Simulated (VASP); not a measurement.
Wanted: the native input for a VASP 6.6.1 run.

* Task: single point
* Functional: PBE
* Potentials or basis: VASP PAW PBE potentials, release 64 (Sr_sv, Te)
* Cutoff: 400 eV
* k mesh: 2 × 2 × 2
* Occupations: fermi-dirac, width 0.052 eV
* Spin: no spin polarisation
* Dipole correction: no
* Further INCAR settings: ALGO = Normal; EDIFF = 1e-06; NBANDS = 78

The structure of SrTe lies in POSCAR:

```
SrTe
1.0
    0.0000000000      6.7055164041      6.7055164041
    6.7055164041      0.0000000000      6.7055164041
    6.7055164041      6.7055164041      0.0000000000
Sr Te
8 8
Direct
    0.0087926860     -0.0107779171      0.0197475469
   -0.0218051812     -0.0016587835      0.5149549702
    0.0270243914      0.4897754777     -0.0061815522
    0.0070024435      0.5092780025      0.4892121355
    0.5099662418      0.0022846861     -0.0127747059
    0.5087412802     -0.0210016636      0.5223013097
    0.4801382632      0.5090326821     -0.0032034818
    0.5175270316      0.4980663380      0.4792528728
    0.2348233760      0.2546649500      0.2510620955
    0.2392169974      0.2628174169      0.7407741926
    0.2408827155      0.7566316588      0.2589764748
    0.2497688320      0.7329113380      0.7533494358
    0.7513951494      0.2813933165      0.2389600448
    0.7409681374      0.2555861319      0.7676713753
    0.7706328176      0.7262065599      0.2484822793
    0.7466389161      0.7469562668      0.7384520746
```

These files were run (other wordings do the same):

INCAR

```
SYSTEM = SrTe
PREC     = Accurate       ! precision mode
ENCUT    = 400            ! plane-wave cutoff, eV
EDIFF    = 1E-6           ! SCF threshold, eV
ISMEAR   = -1             ! smearing method
SIGMA    = 0.052          ! smearing width, eV
LREAL    = .FALSE.        ! projectors in reciprocal space
LASPH    = .TRUE.         ! aspherical terms in the spheres
NELM     = 120            ! most SCF steps
ALGO     = Normal         ! electronic algorithm
ISIF     = 2              ! what is computed and relaxed
LWAVE    = .FALSE.        ! write WAVECAR
LCHARG   = .FALSE.        ! write CHGCAR
GGA      = PE             ! functional
NBANDS   = 78             ! bands
GGA_COMPAT= .FALSE.
```

KPOINTS

```
Automatic mesh
0
G
  2 2 2
  0 0 0
```

Potentials or basis: VASP PAW PBE potentials, release 64 (Sr_sv, Te).

Run with:

```bash
$ cat potpaw_PBE.64/Sr_sv/POTCAR potpaw_PBE.64/Te/POTCAR > POTCAR
$ mpirun -np 1 vasp_std > vasp.out
```

Results of the run:

```
Pressure               : 1.0 GPa
Largest force          : 1.230 eV/Å
Band gap on the k mesh : 1.74 eV
```

Caveat: spin-orbit coupling is left out, which moves the levels of the heavy elements; forces of over 1 eV/Å act on the atoms, so gaps and moduli don't describe the material at rest.

Wall time 8.4 min on 1 thread of Intel(R) Xeon(R) Platinum 8259CL CPU @ 2.50GHz (Skylake/Cascade Lake), with other jobs on the host, peak memory 0.67 GiB.
